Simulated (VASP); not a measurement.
# Sc2GaN3 (P-3m1) in VASP: further runs, part 3 of 3

VASP 6.6.1. Earlier steps stand in the parts before.

**5. Relaxation of cell and atoms, PBE**

This run uses another cell than the first one, of 13.44 Å³/atom.

Input file INCAR:

```
SYSTEM = Sc2GaN3
PREC = Accurate
ENCUT = 600
EDIFF = 1E-6
ISMEAR = 0
SIGMA = 0.15
LREAL = .False.
LASPH = .True.
NELM = 60
ALGO = Normal
ISIF = 3
LWAVE = .False.
LCHARG = .False.
GGA = PE
IBRION = 2
NSW = 36
EDIFFG = -0.08
```

Input file KPOINTS:

```
regular mesh
0
Gamma
  4 4 2
  0 0 0
```

Input file POSCAR:

```
Sc2GaN3
1.0
    3.3500000000      0.0000000000      0.0000000000
   -1.6750000000      2.9011851000      0.0000000000
    0.0000000000      0.0000000000      8.3000000000
Sc Ga N
2 1 3
Direct
    0.6666666700      0.3333333300      0.3333000000
    0.3333333300      0.6666666700      0.6667000000
    0.0000000000      0.0000000000      0.0000000000
    0.3333333300      0.6666666700      0.1667000000
    0.0000000000      0.0000000000      0.5000000000
    0.6666666700      0.3333333300      0.8333000000
```

Potentials or basis: VASP PAW PBE potentials, release 64 (Sc_sv, Ga_d, N).

Run with:

```console
$ cat potpaw_PBE.64/Sc_sv/POTCAR potpaw_PBE.64/Ga_d/POTCAR potpaw_PBE.64/N/POTCAR > POTCAR
$ mpirun -np 1 vasp_std > vasp.out
```

OUTCAR:

```text
SYSTEM = Sc2GaN3
   PREC = Accurate
   ENCUT = 600
   EDIFF = 1E-6
   ISMEAR = 0
   LREAL = .False.
   LASPH = .True.
   NELM = 60
   ISIF = 3
   GGA = PE
   IBRION = 2
   NSW = 36
   EDIFFG = -0.08

 ion  position               nearest neighbor table
   1  0.667  0.333  0.333-   4 2.38   4 2.38   4 2.38   5 2.38   5 2.38   5 2.38   2 3.38   2 3.38
                             2 3.38
   2  0.333  0.667  0.667-   6 2.38   6 2.38   6 2.38   5 2.38   5 2.38   5 2.38   1 3.38   1 3.38
                             1 3.38
   3  0.000  0.000  0.000-
   4  0.333  0.667  0.167-   1 2.38   1 2.38   1 2.38
   5  0.000  0.000  0.500-   1 2.38   2 2.38   2 2.38   1 2.38   1 2.38   2 2.38
   6  0.667  0.333  0.833-   2 2.38   2 2.38   2 2.38

  LATTYP: Found a hexagonal cell.
 ALAT       =     3.3500000000
 C/A-ratio  =     2.4776119403

  Lattice vectors:

 A1 = (   3.3500000000,   0.0000000000,   0.0000000000)
 A2 = (  -1.6750000000,   2.9011851000,   0.0000000000)
 A3 = (   0.0000000000,   0.0000000000,   8.3000000000)

Analysis of symmetry for initial positions (statically):
=====================================================================
 Subroutine PRICEL returns:
 Original cell was already a primitive cell.

 Routine SETGRP: Setting up the symmetry group for a
 hexagonal supercell.

 Subroutine GETGRP returns: Found 12 space group operations
 (whereof 12 operations were pure point group operations)
 out of a pool of 24 trial point group operations.

The static configuration has the point symmetry D_3d.

Analysis of symmetry for dynamics (positions and initial velocities):
=====================================================================
 Subroutine PRICEL returns:
 Original cell was already a primitive cell.

 Routine SETGRP: Setting up the symmetry group for a
 hexagonal supercell.

 Subroutine GETGRP returns: Found 12 space group operations
 (whereof 12 operations were pure point group operations)
 out of a pool of 24 trial point group operations.

The dynamic configuration has the point symmetry D_3d.

 Subroutine INISYM returns: Found 12 space group operations
 (whereof 12 operations are pure point group operations),
 and found     1 'primitive' translations

----------------------------------------------------------------------------------------

                                     Primitive cell

  volume of cell :      80.6675

  direct lattice vectors                    reciprocal lattice vectors
     3.350000000  0.000000000  0.000000000     0.298507463  0.172343364  0.000000000
    -1.675000000  2.901185100  0.000000000     0.000000000  0.344686728  0.000000000
     0.000000000  0.000000000  8.300000000     0.000000000  0.000000000  0.120481928

  length of vectors
     3.350000000  3.349999998  8.300000000     0.344686728  0.344686728  0.120481928

  position of ions in fractional coordinates (direct lattice)
     0.666666670  0.333333330  0.333300000
     0.333333330  0.666666670  0.666700000
     0.000000000  0.000000000  0.000000000
     0.333333330  0.666666670  0.166700000
     0.000000000  0.000000000  0.500000000
     0.666666670  0.333333330  0.833300000

  ion indices of the primitive-cell ions
   primitive index   ion index
                 1           1
                 2           2
                 3           3
                 4           4
                 5           5
                 6           6

----------------------------------------------------------------------------------------

 KPOINTS: regular mesh

Automatic generation of k-mesh.
 Grid dimensions read from file:
 generate k-points for:    4    4    2

 Generating k-lattice:

  Cartesian coordinates                     Fractional coordinates (reciprocal lattice)
     0.074626866  0.043085841  0.000000000     0.250000000  0.000000000  0.000000000
     0.000000000  0.086171682  0.000000000     0.000000000  0.250000000  0.000000000
     0.000000000  0.000000000  0.060240964     0.000000000  0.000000000  0.500000000

  Length of vectors
     0.086171682  0.086171682  0.060240964

  Shift w.r.t. Gamma in fractional coordinates (k-lattice)
     0.000000000  0.000000000  0.000000000

 Subroutine IBZKPT returns following result:
 ===========================================

 Found      8 irreducible k-points:

 Following reciprocal coordinates:
            Coordinates               Weight
  0.000000  0.000000  0.000000      1.000000
  0.250000  0.000000  0.000000      6.000000
  0.500000  0.000000  0.000000      3.000000
  0.250000  0.250000  0.000000      6.000000
  0.000000  0.000000  0.500000      1.000000
  0.250000  0.000000  0.500000      6.000000
  0.500000  0.000000  0.500000      3.000000
  0.250000  0.250000  0.500000      6.000000
   k-points           NKPTS =      8   k-points in BZ     NKDIM =      8   number of bands    NBANDS=     30
   number of dos      NEDOS =    301   number of ions     NIONS =      6
   total plane-waves  NPLWV =  54880
   dimension x,y,z NGX =    28 NGY =   28 NGZ =   70
   dimension x,y,z NGXF=    56 NGYF=   56 NGZF=  140
   ions per type =               2   1   3
   NGX,Y,Z   is equivalent  to a cutoff of  13.90, 13.90, 14.02 a.u.
   NGXF,Y,Z  is equivalent  to a cutoff of  27.79, 27.79, 28.04 a.u.
 SYSTEM =  Sc2GaN3
   PREC   = accura    normal or accurate (medium, high low for compatibility)
   ISTART =      0    job   : 0-new  1-cont  2-samecut
   ICHARG =      2    charge: 1-file 2-atom 10-const
   ISPIN  =      1    spin polarized calculation?
   LNONCOLLINEAR =      F non collinear calculations
   LSORBIT =      F    spin-orbit coupling
   LASPH  =      T    aspherical Exc in radial PAW
   ENCUT  =  600.0 eV  44.10 Ry    6.64 a.u.   6.69  6.69 16.58*2*pi/ulx,y,z
   NELM   =     60;   NELMIN=  2; NELMDL= -5     # of ELM steps
   EDIFF  = 0.1E-05   stopping-criterion for ELM
   LREAL  =      F    real-space projection
   EDIFFG = -.8E-01   stopping-criterion for IOM
   NSW    =     36    number of steps for IOM
   IBRION =      2    ionic relax: 0-MD 1-quasi-New 2-CG
   NFREE  =      1    steps in history (QN), initial steepest desc. (CG)
   ISIF   =      3    stress and relaxation
   ISYM   =      2    0-nonsym 1-usesym 2-fastsym
   POTIM  = 0.5000    time-step for ionic-motion
   TEBEG  =    0.0;   TEEND  =   0.0 temperature during run
   PSTRESS=    0.0 pullay stress
   NELECT =      50.0000    total number of electrons
   NUPDOWN=      -1.0000    fix difference up-down
   EMIN   =  10.00;   EMAX   =-10.00  energy-range for DOS
   EFERMI =   0.00;   METHOD = LEGACY
   ISMEAR =     0;   SIGMA  =   0.15  broadening in eV -4-tet -1-fermi 0-gaus
   EFERMI_NEDOS =   21; number of points for ismear=-14 and -15
   IALGO  =     38    algorithm
   IMIX   =      4    mixing-type and parameters
     AMIX     =   0.40;   BMIX     =  1.00
     AMIX_MAG =   1.60;   BMIX_MAG =  1.00
  volume/ion in A,a.u.               =      13.44        90.73
  Fermi-wavevector in a.u.,A,eV,Ry     =   1.395828  2.637733 26.508736  1.948337
  Thomas-Fermi vector in A             =   2.519242
   LORBIT       =      0    0 simple, 1 ext, 2 COOP (PROOUT), +10 PAW based schemes
   GGA     = PE    functional components
   LHFCALC =     F    Hartree Fock is set to
   AEXX    =    0.0000 exact exchange contribution
   IVDW    =     0    specifies the selected vdW correction
   LEPSILON=     F    determine dielectric tensor
   LRPA    =     F    only Hartree local field effects (RPA)
 conjugate gradient relaxation of ions
 non-spin polarized calculation
 Gauss-broadening in eV      SIGMA  =   0.15
  energy-cutoff  :      600.00
  volume of cell :       80.67
 maximum number of plane-waves:      2722
 NGX is ok and might be reduce to    28
   NGX = 13   NGY = 13   NGZ = 33

--------------------------------------- Ionic step        1  -------------------------------------------

 number of electron      50.0000000 magnetization

 Free energy of the ion-electron system (eV)
  ---------------------------------------------------
  ext. energy  EPLUGINS =         0.00000000
  ---------------------------------------------------
  free energy    TOTEN  =       -46.29685025 eV

  energy without entropy =      -46.29683021  energy(sigma->0) =      -46.29684023

------------------------ aborting loop because EDIFF is reached ----------------------------------------

  FORCE on cell =-STRESS in cart. coord.  units (eV):
  Direction    XX          YY          ZZ          XY          YZ          ZX
  --------------------------------------------------------------------------------------
  -------------------------------------------------------------------------------------
  Total      -11.6151671    -11.6151671    -15.5183414      0.0000000      0.0000000      0.0000000
  in kB     -230.6947471   -230.6947467   -308.2176791      0.0000000      0.0000000      0.0000000
  external PRESSURE =    -256.5357243 kB  Pullay stress =       0.0000000 kB
[... 225 lines left out ...]
  energy  without entropy=      -47.8398645982  energy(sigma->0) =      -47.83986711

--------------------------------------- Ionic step        7  -------------------------------------------

 number of electron      50.0000005 magnetization

 Free energy of the ion-electron system (eV)
  ---------------------------------------------------
  ext. energy  EPLUGINS =         0.00000000
  ---------------------------------------------------
  free energy    TOTEN  =       -47.84330948 eV

  energy without entropy =      -47.84330174  energy(sigma->0) =      -47.84330561

 E-fermi :   6.5107     XC(G=0): -12.1440

 val. band max:        6.1265035320   @ k =   0.0000   0.0000   0.0000
 cond. band min:       6.9240887709   @ k =   0.5000   0.0000   0.0000
 fundamental gap:      0.7975852389
 Fermi energy:         6.5107405265

 k-point     1 :       0.0000    0.0000    0.0000
  band No.  band energies     occupation
      1     -42.2407      2.00000
      2     -42.1969      2.00000
      3     -21.1618      2.00000
      4     -20.8347      2.00000
      5     -20.6558      2.00000
      6     -20.6558      2.00000
[... 286 lines left out ...]
  FREE ENERGIE OF THE ION-ELECTRON SYSTEM (eV)
  ---------------------------------------------------
  free  energy   TOTEN  =       -47.8433094772 eV

  energy  without entropy=      -47.8433017353  energy(sigma->0) =      -47.84330561

 reached required accuracy - stopping structural energy minimisation
```

Run time: 1.8 min. Hardware: 1 thread of AMD EPYC 9R45 (Zen 5), shared host; peak memory 0.22 GiB.

What came out:

* Free energy: -47.8433 eV
* Relaxed volume: 10.98 Å³/atom
* Relaxed cell: a = 3.167 Å, b = 3.167 Å, c = 7.580 Å, α = 90.00°, β = 90.00°, γ = 120.00°
* Space group after relaxing (to 0.1 Å): P-3m1 (No. 164)
* Energy gained by relaxing: 257.7 meV/atom
* Ionic steps: 7
* Pressure after relaxing: -0.6 GPa
* Largest force after relaxing: 0.043 eV/Å
* Band gap on the k mesh: 0.80 eV (least direct gap 2.11 eV)

Forces on the atoms (eV/Å):
```
Sc   0.000  0.000 -0.033
Sc   0.000  0.000  0.033
Ga   0.000  0.000  0.000
N    0.000  0.000  0.043
N    0.000  0.000  0.000
N    0.000  0.000 -0.043
```

Step by step:
| step | energy change (eV) | largest force (eV/Å) | pressure (GPa) | volume (Å³) |
| --- | --- | --- | --- | --- |
| 1 | 0.0000 | 0.5656 | -25.65 | 80.67 |
| 2 | -0.7538 | 1.3221 | 33.44 | 58.03 |
| 3 | -1.4690 | 0.8026 | 0.01 | 65.97 |
| 4 | -1.4692 | 0.8183 | 0.86 | 65.69 |
| 5 | -1.5368 | 0.3587 | 0.66 | 65.54 |
| 6 | -1.5430 | 0.1513 | 0.63 | 65.47 |
| 7 | -1.5465 | 0.0428 | -0.64 | 65.87 |

Final structure:
```
Sc Ga N
1.0
     3.16749    0.00000    0.00000
    -1.58374    2.74312    0.00000
     0.00000    0.00000    7.58048
Sc Ga N
2 1 3
Cartesian
  1.5837 0.9144 2.4762
  0.0000 1.8287 5.1043
  0.0000 0.0000 0.0000
  0.0000 1.8287 1.1979
  0.0000 0.0000 3.7902
  1.5837 0.9144 6.3826
```

Levels at points of the mesh, in eV from the valence-band top:
```
           k point  band 22  band 23  band 24  band 25  band 26  band 27  band 28  band 29
(0.00, 0.00, 0.00)    -1.34    -0.25    -0.25     0.00     2.43     2.88     2.88     3.47
(0.50, 0.00, 0.00)    -1.51    -1.46    -1.37    -1.31     0.80     3.28     3.87     4.84
(0.00, 0.00, 0.50)    -1.44    -1.44    -0.17    -0.17     2.83     2.91     2.91     3.91
(0.50, 0.00, 0.50)    -2.39    -2.23    -1.29    -0.73     1.44     2.94     4.16     4.84
```

Caveat: the k points lie up to 0.57 Å⁻¹ apart in the final cell; the volume moved by over 15 % at a fixed basis, so the end points are rough; the relaxation stopped at a loose force limit of 0.08 eV/Å, so its end isn't a converged minimum.

**6. Single point, PBE**

Input file INCAR:

```
PREC = Accurate ; ENCUT = 520
EDIFF = 1E-7 ; ISMEAR = 0
SIGMA = 0.1 ; LREAL = False
LASPH = True ; NELM = 80
ALGO = Normal ; ISIF = 2
LWAVE = False ; LCHARG = True
GGA = PE ; LELF = True
LVHAR = True ; NBANDS = 62
```

Input file KPOINTS:

```
Automatic mesh
0
Gamma
  6 6 1
```

Input file POSCAR:

```
Sc2GaN3
1.0
    3.1564065943      0.0000000000      0.0000000000
   -1.5782032971      2.7335282953      0.0000000000
    0.0000000000      0.0000000000     15.1522471178
Sc Ga N
4 2 6
Direct
    0.6666666667      0.3333333333      0.1633322659
    0.6666666667      0.3333333333      0.6633322659
    0.3333333333      0.6666666667      0.3366677341
    0.3333333333      0.6666666667      0.8366677341
    1.0000000000      0.0000000000      0.5000000000
    1.0000000000      0.0000000000      1.0000000000
    0.3333333333      0.6666666667      0.0790406502
    0.3333333333      0.6666666667      0.5790406502
    0.0000000000      0.0000000000      0.2500000000
    0.0000000000      0.0000000000      0.7500000000
    0.6666666667      0.3333333333      0.4209593498
    0.6666666667      0.3333333333      0.9209593498
```

Potentials or basis: VASP PAW PBE potentials, release 64 (Sc_sv, Ga_d, N).

Run with:

```console
$ cat potpaw_PBE.64/Sc_sv/POTCAR potpaw_PBE.64/Ga_d/POTCAR potpaw_PBE.64/N/POTCAR > POTCAR
$ mpirun -np 1 vasp_std > vasp.out
```

Wall time 59 s (1 thread of AMD EPYC 9R45 (Zen 5), shared host); peak memory 0.23 GiB.

Results (log left out):

| Property | Result |
| --- | --- |
| Free energy | -95.7393 eV |
| Pressure | 0.9 GPa |
| Largest force | 0.032 eV/Å |
| Band gap on the k mesh | 0.81 eV |

Forces on the atoms (eV/Å):
```
Sc   0.000  0.000  0.004
Sc   0.000  0.000  0.004
Sc   0.000  0.000 -0.004
Sc   0.000  0.000 -0.004
Ga   0.000  0.000  0.000
Ga   0.000  0.000  0.000
N    0.000  0.000 -0.032
N    0.000  0.000 -0.032
N    0.000  0.000  0.000
N    0.000  0.000  0.000
N    0.000  0.000  0.032
N    0.000  0.000  0.032
```

Stress tensor (GPa, compression positive):
```
0.95 0.00 0.00
0.00 0.95 0.00
0.00 0.00 0.84
```

Levels at points of the mesh, in eV from the valence-band top:
| k point | band 47 | band 48 | band 49 | band 50 | band 51 | band 52 | band 53 | band 54 |
| --- | --- | --- | --- | --- | --- | --- | --- | --- |
| (0.00, 0.00, 0.00) | -0.23 | -0.15 | -0.15 | 0.00 | 2.47 | 2.87 | 2.93 | 2.93 |
| (0.50, 0.00, 0.00) | -1.37 | -1.29 | -1.27 | -0.70 | 0.81 | 1.45 | 2.97 | 3.32 |

Caveat: an odd mesh through Γ misses points on the zone boundary, where band edges can lie.

**7. Summary**

| task | cell | k mesh | cutoff (eV) | smearing | gap on the mesh (eV) | pressure (GPa) | largest force (eV/Å) |
| --- | --- | --- | --- | --- | --- | --- | --- |
| single point | a = 3.168, b = 3.168, c = 7.538 Å, angles 90.0, 90.0, 120.0°, 6 atoms, atomic positions A | 3 × 3 × 2 | 600 | gaussian 0.15 eV | 1.48 | 0.8 | 0.03 |
| single point | a = 3.284, b = 3.284, c = 8.347 Å, angles 90.0, 90.0, 120.0°, 6 atoms, atomic positions B | 4 × 4 × 2 | 600 | gaussian 0.15 eV | none | 0.6 | 0.08 |
| single point | a = 3.162, b = 3.162, c = 7.570 Å, angles 90.0, 90.0, 120.0°, 6 atoms, atomic positions C | 4 × 4 × 2 | 520 | gaussian 0.15 eV | 0.81 | 0.5 | 0.05 |
| relaxation of cell and atoms | relaxed from a = 3.350, b = 3.350, c = 8.300 Å, angles 90.0, 90.0, 120.0°, 6 atoms, atomic positions D | 4 × 4 × 2 | 600 | gaussian 0.15 eV | 0.80 | -0.6 | 0.04 |
| single point | a = 3.156, b = 3.156, c = 15.152 Å, angles 90.0, 90.0, 120.0°, 12 atoms, atomic positions E | 6 × 6 × 1 | 520 | gaussian 0.1 eV | 0.81 | 0.9 | 0.03 |

Alike in all rows: level PBE; potentials or basis VASP PAW PBE potentials, release 64 (Sc_sv, Ga_d, N); no spin polarisation.

Caveats: some runs use coarse meshes; an odd mesh through Γ misses points on the zone boundary, where band edges can lie (at least some runs); the volume moved by over 15 % at a fixed basis, so the end points are rough (at least some runs); the relaxation stopped at a loose force limit of 0.08 eV/Å, so its end isn't a converged minimum (at least some runs).

Absolute energies hang on the potentials; compare differences alone.
